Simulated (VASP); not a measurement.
# YI (P-3m1) in VASP: a series of runs

The runs below take YI through single point, with LDA.

Program: VASP 6.6.1. These are calculated values, not measurements. Logs are shortened: lines on timing, memory, paths and dates and some standing lists are left out, and cuts for length are marked.

## 1. The cell of the first run

It takes space group P-3m1 (No. 164, trigonal). Conventional cell: a = 3.956 Å, b = 3.956 Å, c = 11.079 Å, α = 90.00°, β = 90.00°, γ = 120.00°. Y (site symmetry 3m) has 3 I at 3.13 Å and 9 Y at 3.62 to 3.96 Å within 4.1 Å. Within 4.1 Å of I (site symmetry 3m) lie 3 Y at 3.13 Å and 6 I at 3.96 Å.

## 2. Single point, LDA, collinear spin

The input, INCAR:

```
ALGO = Normal
EDIFF = 1E-7
ENCUT = 520
GGA = CA
ISIF = 2
ISMEAR = -1
ISPIN = 2
LASPH = True
LCHARG = False
LMAXMIX = 4
LORBIT = 11
LREAL = False
LWAVE = False
MAGMOM = 0.455 0.455 0 0
NBANDS = 30
NELM = 150
NUPDOWN = 0.91
PREC = Accurate
SIGMA = 0.05
```

The input, KPOINTS:

```
k-points
0
Gamma
  7 7 3
```

The input, POSCAR:

```
YI
1.0
    3.9559735753      0.0000000000      0.0000000000
   -1.9779867876      3.4259736129      0.0000000000
    0.0000000000      0.0000000000     11.0794760000
Y I
2 2
Direct
    0.6666666667      0.3333333333      0.6267270000
    0.3333333333      0.6666666667      0.3732730000
    0.3333333333      0.6666666667      0.8199750000
    0.6666666667      0.3333333333      0.1800250000
```

Potentials or basis: VASP PAW LDA potentials, release 64 (Y_sv, I).

Run with:

```bash
cat potpaw_LDA.64/Y_sv/POTCAR potpaw_LDA.64/I/POTCAR > POTCAR
mpirun -np 1 vasp_std > vasp.out
```

OUTCAR:

```text
EDIFF = 1E-7
   ENCUT = 520
   GGA = CA
   ISIF = 2
   ISMEAR = -1
   ISPIN = 2
   LASPH = True
   LORBIT = 11
   LREAL = False
   NELM = 150
   NUPDOWN = 0.91
   PREC = Accurate

 ion  position               nearest neighbor table
   1  0.667  0.333  0.627-   3 3.13   3 3.13   3 3.13   2 3.62   2 3.62   2 3.62
   2  0.333  0.667  0.373-   4 3.13   4 3.13   4 3.13   1 3.62   1 3.62   1 3.62
   3  0.333  0.667  0.820-   1 3.13   1 3.13   1 3.13
   4  0.667  0.333  0.180-   2 3.13   2 3.13   2 3.13

  LATTYP: Found a hexagonal cell.
 ALAT       =     3.9559735753
 C/A-ratio  =     2.8006951485

  Lattice vectors:

 A1 = (   3.9559735753,   0.0000000000,   0.0000000000)
 A2 = (  -1.9779867876,   3.4259736129,   0.0000000000)
 A3 = (   0.0000000000,   0.0000000000,  11.0794760000)

Analysis of symmetry for initial positions (statically):
=====================================================================
 Subroutine PRICEL returns:
 Original cell was already a primitive cell.

 Routine SETGRP: Setting up the symmetry group for a
 hexagonal supercell.

 Subroutine GETGRP returns: Found 12 space group operations
 (whereof 12 operations were pure point group operations)
 out of a pool of 24 trial point group operations.

The static configuration has the point symmetry D_3d.

Analysis of symmetry for dynamics (positions and initial velocities):
=====================================================================
 Subroutine PRICEL returns:
 Original cell was already a primitive cell.

 Routine SETGRP: Setting up the symmetry group for a
 hexagonal supercell.

 Subroutine GETGRP returns: Found 12 space group operations
 (whereof 12 operations were pure point group operations)
 out of a pool of 24 trial point group operations.

The dynamic configuration has the point symmetry D_3d.

Analysis of structural, dynamic, and magnetic symmetry:
=====================================================================
 Subroutine PRICEL returns:
 Original cell was already a primitive cell.

 Routine SETGRP: Setting up the symmetry group for a
 hexagonal supercell.

 Subroutine GETGRP returns: Found 12 space group operations
 (whereof 12 operations were pure point group operations)
 out of a pool of 24 trial point group operations.

The overall configuration has the point symmetry D_3d.

 Subroutine INISYM returns: Found 12 space group operations
 (whereof 12 operations are pure point group operations),
 and found     1 'primitive' translations

----------------------------------------------------------------------------------------

                                     Primitive cell

  volume of cell :     150.1608

  direct lattice vectors                    reciprocal lattice vectors
     3.955973575  0.000000000  0.000000000     0.252782275  0.145943914  0.000000000
    -1.977986788  3.425973613  0.000000000     0.000000000  0.291887829  0.000000000
     0.000000000  0.000000000 11.079476000     0.000000000  0.000000000  0.090256976

  length of vectors
     3.955973575  3.955973575 11.079476000     0.291887829  0.291887829  0.090256976

  position of ions in fractional coordinates (direct lattice)
     0.666666667  0.333333333  0.626727000
     0.333333333  0.666666667  0.373273000
     0.333333333  0.666666667  0.819975000
     0.666666667  0.333333333  0.180025000

  ion indices of the primitive-cell ions
   primitive index   ion index
                 1           1
                 2           2
                 3           3
                 4           4

----------------------------------------------------------------------------------------

 KPOINTS: k-points

Automatic generation of k-mesh.
 Grid dimensions read from file:
 generate k-points for:    7    7    3

 Generating k-lattice:

  Cartesian coordinates                     Fractional coordinates (reciprocal lattice)
     0.036111754  0.020849131  0.000000000     0.142857143  0.000000000  0.000000000
     0.000000000  0.041698261  0.000000000     0.000000000  0.142857143  0.000000000
     0.000000000  0.000000000  0.030085659     0.000000000  0.000000000  0.333333333

  Length of vectors
     0.041698261  0.041698261  0.030085659

  Shift w.r.t. Gamma in fractional coordinates (k-lattice)
     0.000000000  0.000000000  0.000000000

 Subroutine IBZKPT returns following result:
 ===========================================

 Found     20 irreducible k-points:

 Following reciprocal coordinates:
            Coordinates               Weight
  0.000000  0.000000  0.000000      1.000000
  0.142857  0.000000  0.000000      6.000000
  0.285714 -0.000000  0.000000      6.000000
  0.428571  0.000000  0.000000      6.000000
  0.142857  0.142857  0.000000      6.000000
  0.285714  0.142857  0.000000     12.000000
[... 12 lines left out ...]
  0.428571  0.142857  0.333333     12.000000
  0.285714  0.285714  0.333333     12.000000
   k-points           NKPTS =     20   k-points in BZ     NKDIM =     20   number of bands    NBANDS=     30
   number of dos      NEDOS =    301   number of ions     NIONS =      4
   total plane-waves  NPLWV =  75600
   dimension x,y,z NGX =    30 NGY =   30 NGZ =   84
   dimension x,y,z NGXF=    60 NGYF=   60 NGZF=  168
   ions per type =               2   2
   NGX,Y,Z   is equivalent  to a cutoff of  12.61, 12.61, 12.60 a.u.
   NGXF,Y,Z  is equivalent  to a cutoff of  25.21, 25.21, 25.21 a.u.
 SYSTEM =  unknown system
   PREC   = accura    normal or accurate (medium, high low for compatibility)
   ISTART =      0    job   : 0-new  1-cont  2-samecut
   ICHARG =      2    charge: 1-file 2-atom 10-const
   ISPIN  =      2    spin polarized calculation?
   LNONCOLLINEAR =      F non collinear calculations
   LSORBIT =      F    spin-orbit coupling
   LASPH  =      T    aspherical Exc in radial PAW
   ENCUT  =  520.0 eV  38.22 Ry    6.18 a.u.   7.36  7.36 20.60*2*pi/ulx,y,z
   NELM   =    150;   NELMIN=  2; NELMDL= -5     # of ELM steps
   EDIFF  = 0.1E-06   stopping-criterion for ELM
   LREAL  =      F    real-space projection
   EDIFFG = 0.1E-05   stopping-criterion for IOM
   NSW    =      0    number of steps for IOM
   IBRION =     -1    ionic relax: 0-MD 1-quasi-New 2-CG
   NFREE  =      0    steps in history (QN), initial steepest desc. (CG)
   ISIF   =      2    stress and relaxation
   ISYM   =      2    0-nonsym 1-usesym 2-fastsym
   POTIM  = 0.5000    time-step for ionic-motion
   TEBEG  =    0.0;   TEEND  =   0.0 temperature during run
   PSTRESS=    0.0 pullay stress
   NELECT =      36.0000    total number of electrons
   NUPDOWN=       0.9100    fix difference up-down
   EMIN   =  10.00;   EMAX   =-10.00  energy-range for DOS
   EFERMI =   0.00;   METHOD = LEGACY
   ISMEAR =    -1;   SIGMA  =   0.05  broadening in eV -4-tet -1-fermi 0-gaus
   EFERMI_NEDOS =   21; number of points for ismear=-14 and -15
   IALGO  =     38    algorithm
   IMIX   =      4    mixing-type and parameters
     AMIX     =   0.40;   BMIX     =  1.00
     AMIX_MAG =   1.60;   BMIX_MAG =  1.00
  volume/ion in A,a.u.               =      37.54       253.33
  Fermi-wavevector in a.u.,A,eV,Ry     =   1.017006  1.921862 14.072519  1.034301
  Thomas-Fermi vector in A             =   2.150382
   LORBIT       =     11    0 simple, 1 ext, 2 COOP (PROOUT), +10 PAW based schemes
   GGA     = CA    functional components
   LHFCALC =     F    Hartree Fock is set to
   AEXX    =    0.0000 exact exchange contribution
   IVDW    =     0    specifies the selected vdW correction
   LEPSILON=     F    determine dielectric tensor
   LRPA    =     F    only Hartree local field effects (RPA)
 spin polarized calculation
  energy-cutoff  :      520.00
  volume of cell :      150.16
 maximum number of plane-waves:      4103
 NGX is ok and might be reduce to    30

 number of electron      36.0000003 magnetization       0.9100000

 Free energy of the ion-electron system (eV)
  ---------------------------------------------------
  ext. energy  EPLUGINS =         0.00000000
  ---------------------------------------------------
  free energy    TOTEN  =       -21.29444502 eV

  energy without entropy =      -21.25839958  energy(sigma->0) =      -21.27642230

 E-fermi :   3.5642     XC(G=0):  -8.8830

 val. band max:        3.5609181419   @ k =   0.2857   0.1429   0.0000
 cond. band min:       3.5838136044   @ k =  -0.1429   0.4286   0.3333
 fundamental gap:      0.0228954625
 Fermi energy:         3.5709002072

 spin component 1

 k-point     1 :       0.0000    0.0000    0.0000
  band No.  band energies     occupation
      1     -39.3921      1.00000
      2     -39.3640      1.00000
      3     -19.6046      1.00000
      4     -19.4361      1.00000
      5     -19.4361      1.00000
      6     -19.3901      1.00000
[... 649 lines left out ...]
     29       8.6679      0.00000
     30       9.3488      0.00000
 Fermi energy:         3.5641972274

 spin component 2

 k-point     1 :       0.0000    0.0000    0.0000
  band No.  band energies     occupation
      1     -39.2881      1.00000
      2     -39.2608      1.00000
      3     -19.4625      1.00000
      4     -19.3162      1.00000
      5     -19.3162      1.00000
      6     -19.2717      1.00000
[... 649 lines left out ...]
     29       8.7991      0.00000
     30       9.5144      0.00000

------------------------ aborting loop because EDIFF is reached ----------------------------------------

  FORCE on cell =-STRESS in cart. coord.  units (eV):
  Direction    XX          YY          ZZ          XY          YZ          ZX
  --------------------------------------------------------------------------------------
  -------------------------------------------------------------------------------------
  Total       -2.9609411     -2.9609411     -2.8335062     -0.0000000      0.0000000     -0.0000000
  in kB      -31.5924811    -31.5924811    -30.2327833     -0.0000000      0.0000000     -0.0000000
  external PRESSURE =     -31.1392485 kB  Pullay stress =       0.0000000 kB

 VOLUME and BASIS-vectors are now :
 -----------------------------------------------------------------------------
  energy-cutoff  :      520.00
  volume of cell :      150.16
      direct lattice vectors                 reciprocal lattice vectors
     3.955973575  0.000000000  0.000000000     0.252782275  0.145943914  0.000000000
    -1.977986788  3.425973613  0.000000000     0.000000000  0.291887829  0.000000000
     0.000000000  0.000000000 11.079476000     0.000000000  0.000000000  0.090256976

 POSITION                                       TOTAL-FORCE (eV/Angst)
 -----------------------------------------------------------------------------------
      1.97799      1.14199      6.94381         0.000000      0.000000      0.252625
     -0.00000      2.28398      4.13567         0.000000      0.000000     -0.252625
     -0.00000      2.28398      9.08489        -0.000000      0.000000     -0.363462
      1.97799      1.14199      1.99458        -0.000000     -0.000000      0.363462
 -----------------------------------------------------------------------------------
    total drift:                               -0.000000      0.000000     -0.000000

  FREE ENERGIE OF THE ION-ELECTRON SYSTEM (eV)
  ---------------------------------------------------
  free  energy   TOTEN  =       -21.2944450186 eV

  energy  without entropy=      -21.2583995794  energy(sigma->0) =      -21.27642230

 total charge

# of ion       s       p       d       f       tot
--------------------------------------------------
    1        2.214   6.250   0.879   0.017   9.361
    2        2.214   6.250   0.879   0.017   9.361
    3        1.513   2.791   0.022   0.000   4.326
    4        1.513   2.791   0.022   0.000   4.326
--------------------------------------------------
tot          7.455  18.081   1.802   0.035  27.373

 magnetization (x)

# of ion       s       p       d       f       tot
--------------------------------------------------
    1        0.009   0.037   0.212   0.001   0.259
    2        0.009   0.037   0.212   0.001   0.259
    3       -0.000   0.006   0.002   0.000   0.008
    4       -0.000   0.006   0.002   0.000   0.008
--------------------------------------------------
tot          0.018   0.085   0.427   0.003   0.533
```

Run time: 6.1 min. Hardware: 1 thread of Intel Xeon 8259CL, shared host; peak memory 0.33 GiB.

What came out:

```yaml
Free_energy: -21.2944 eV
Pressure: -3.1 GPa
Largest_force: 0.363 eV/Å
Net_moment: 0.91 μB per cell
Site_moments: Y +0.26; I +0.01 μB
Valence_electrons_inside_the_program's_atomic_spheres: Y 9.36; I 4.33
```

Forces on the atoms (eV/Å):
```
Y    0.000  0.000  0.253
Y    0.000  0.000 -0.253
I    0.000  0.000 -0.363
I    0.000  0.000  0.363
```

Caveat: the cell stands under tension; spin-orbit coupling is left out, which moves the levels of the heavy elements; the total moment is fixed, so each spin has its own Fermi level and the state may be an excited one.

## 3. Single point, LDA, collinear spin

The input, INCAR:

```
PREC = Accurate
ENCUT = 520
EDIFF = 1E-6
ISMEAR = -1
SIGMA = 0.05
LREAL = F
LASPH = T
NELM = 150
ALGO = Normal
ISIF = 2
LWAVE = F
LCHARG = F
ISPIN = 2
MAGMOM = 0.585 0.585 0 0
LORBIT = 11
NUPDOWN = 1.17
LMAXMIX = 4
GGA = CA
NBANDS = 30
```

The input, KPOINTS:

```
regular mesh
0
Gamma
  7 7 3
```

POSCAR is that of step 2.

Potentials or basis: VASP PAW LDA potentials, release 64 (Y_sv, I).

Run with:

```bash
cat potpaw_LDA.64/Y_sv/POTCAR potpaw_LDA.64/I/POTCAR > POTCAR
mpirun -np 1 vasp_std > vasp.out
```

It took 5.9 min on 1 thread of Intel Xeon 8259CL, shared host; peak memory 0.33 GiB.

Results (log left out):

```
Free energy                                           : -21.2893 eV
Pressure                                              : -3.1 GPa
Largest force                                         : 0.360 eV/Å
Net moment                                            : 1.17 μB per cell
Site moments                                          : Y +0.33; I +0.01 μB
Valence electrons inside the program's atomic spheres : Y 9.36; I 4.33
```

Forces on the atoms (eV/Å):
```
Y    0.000  0.000  0.225
Y    0.000  0.000 -0.225
I    0.000  0.000 -0.360
I    0.000  0.000  0.360
```

Caveat: the cell stands under tension; spin-orbit coupling is left out, which moves the levels of the heavy elements; the total moment is fixed, so each spin has its own Fermi level and the state may be an excited one.

## 4. Single point, LDA, collinear spin

The input, INCAR:

```
SYSTEM = YI
PREC = Accurate ; ENCUT = 520
EDIFF = 1E-7 ; ISMEAR = -1
SIGMA = 0.05 ; LREAL = .False.
LASPH = .True. ; NELM = 150
ALGO = Normal ; ISIF = 2
LWAVE = .False. ; LCHARG = .True.
ISPIN = 2 ; MAGMOM = 0.585 0.585 0 0
LORBIT = 11 ; NUPDOWN = 1.17
LMAXMIX = 4 ; LELF = .True.
LVHAR = .True. ; NBANDS = 30
```

The input, KPOINTS:

```
Automatic mesh
0
Gamma
  7 7 3
  0 0 0
```

POSCAR is that of step 3.

Run with:

```bash
cat potpaw_LDA.64/Y_sv/POTCAR potpaw_LDA.64/I/POTCAR > POTCAR
mpirun -np 1 vasp_std > vasp.out
```

Wall time 5.9 min (1 thread of Intel Xeon 8259CL, shared host); peak memory 0.33 GiB.

It converged, with:

| Property | Result |
| --- | --- |
| Free energy | -21.2893 eV |
| Pressure | -3.1 GPa |
| Largest force | 0.361 eV/Å |
| Net moment | 1.17 μB per cell |
| Site moments | Y +0.33; I +0.01 μB |
| Valence electrons inside the program's atomic spheres | Y 9.36; I 4.33 |

Forces on the atoms (eV/Å):
```
Y    0.000  0.000  0.225
Y    0.000  0.000 -0.225
I    0.000  0.000 -0.361
I    0.000  0.000  0.361
```

Caveat: the cell stands under tension; spin-orbit coupling is left out, which moves the levels of the heavy elements; the total moment is fixed, so each spin has its own Fermi level and the state may be an excited one.

## 5. Single point, LDA, collinear spin

The input, INCAR:

```
SYSTEM = YI
  PREC = Accurate
  ENCUT = 520
  EDIFF = 1E-7
  ISMEAR = -1
  SIGMA = 0.05
  LREAL = .FALSE.
  LASPH = .TRUE.
  NELM = 150
  ALGO = Normal
  ISIF = 2
  LWAVE = .FALSE.
  LCHARG = .TRUE.
  ISPIN = 2
  MAGMOM = 0.66 0.66 0 0
  LORBIT = 11
  NUPDOWN = 1.32
  LMAXMIX = 4
  LELF = .TRUE.
  LVHAR = .TRUE.
  NBANDS = 30
```

The input, KPOINTS:

```
Automatic mesh
0
G
  7 7 3
  0 0 0
```

POSCAR is that of step 4.

Run with:

```bash
cat potpaw_LDA.64/Y_sv/POTCAR potpaw_LDA.64/I/POTCAR > POTCAR
mpirun -np 1 vasp_std > vasp.out
```

Wall time 4.2 min (1 thread of Intel Xeon 8481C, shared host); peak memory 0.33 GiB.

It converged, with:

* Free energy: -21.2781 eV
* Pressure: -3.1 GPa
* Largest force: 0.367 eV/Å
* Net moment: 1.32 μB per cell
* Site moments: Y +0.37; I +0.01 μB
* Valence electrons inside the program's atomic spheres: Y 9.36; I 4.33

Forces on the atoms (eV/Å):
```
Y    0.000  0.000  0.215
Y    0.000  0.000 -0.215
I    0.000  0.000 -0.367
I    0.000  0.000  0.367
```

Stress tensor (GPa, compression positive):
```
-3.00  0.00  0.00
 0.00 -3.00  0.00
 0.00  0.00 -3.16
```

Caveat: the cell stands under tension; spin-orbit coupling is left out, which moves the levels of the heavy elements; the total moment is fixed, so each spin has its own Fermi level and the state may be an excited one.

## 6. The runs side by side

```csv
fixed moment (μB),pressure (GPa),moment (μB),largest force (eV/Å)
0.91,-3.1,0.91,0.36
1.17,-3.1,1.17,0.36
1.32,-3.1,1.32,0.37
```

Alike in all rows: task single point; level LDA; potentials or basis VASP PAW LDA potentials, release 64 (Y_sv, I); spin collinear; cell as given; k mesh 7 × 7 × 3; cutoff (eV) 520; smearing fermi-dirac 0.05 eV.

Caveats: the cell stands under tension; spin-orbit coupling is left out, which moves the levels of the heavy elements; the total moment is fixed, so each spin has its own Fermi level and the state may be an excited one.

Total energies depend on the potentials used, so only differences within one code and one set of settings carry meaning.
